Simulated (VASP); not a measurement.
BN: single point with PBE

Crystal: BN.

```
B N
1.0
     2.50235    0.00000    0.00000
    -1.25118    2.16710    0.00000
     0.00000    0.00000    4.40289
B N
2 2
Direct
  0.66667 0.33333 0.99981
  0.33333 0.66667 0.49981
  0.66667 0.33333 0.58969
  0.33333 0.66667 0.08969
```

This cell differs from its parent crystal: atoms shifted along a free coordinate, c/a of the conventional cell at fixed volume 1.7595.

| Item | Value |
| --- | --- |
| Program | VASP 6.6.1 |
| Task | single point |
| Functional | PBE |
| Potentials or basis | VASP PAW PBE potentials, release 64 (B, N) |
| Cutoff | 600 eV |
| k mesh | 12 × 12 × 6 |
| Occupations | gaussian, width 0.05 eV |
| Spin | no spin polarisation |

| Property | Result |
| --- | --- |
| Pressure | 13.7 GPa |
| Largest force | 1.635 eV/Å |
| Band gap on the k mesh | 5.04 eV (least direct gap 5.80 eV) |

Forces on the atoms (eV/Å):
```
B    0.000  0.000 -1.635
B    0.000  0.000 -1.635
N    0.000  0.000  1.635
N    0.000  0.000  1.635
```

Stress tensor (GPa, compression positive):
```
24.34  0.00  0.00
 0.00 24.34  0.00
 0.00  0.00 -7.52
```

Levels at points of the mesh, in eV from the valence-band top:
| k point | band 6 | band 7 | band 8 | band 9 | band 10 | band 11 |
| --- | --- | --- | --- | --- | --- | --- |
| (0.00, 0.00, 0.00) | -1.20 | -1.20 | 0.00 | 5.80 | 8.85 | 8.85 |
| (0.50, 0.00, 0.00) | -5.56 | -3.70 | -3.55 | 6.70 | 6.82 | 10.10 |
| (0.00, 0.00, 0.50) | -1.92 | -1.92 | -1.92 | 9.53 | 9.53 | 9.90 |
| (0.50, 0.00, 0.50) | -4.72 | -3.34 | -3.34 | 5.32 | 5.32 | 8.93 |

It took 29 s on 1 thread of Intel(R) Xeon(R) Processor (Emerald Rapids) (shared host), peak memory 0.15 GiB.

Caveat: the stress differs along the axes, from -8 to 24 GPa; forces of over 1 eV/Å act on the atoms, so gaps and moduli don't describe the material at rest. A k mesh can miss the band edges.
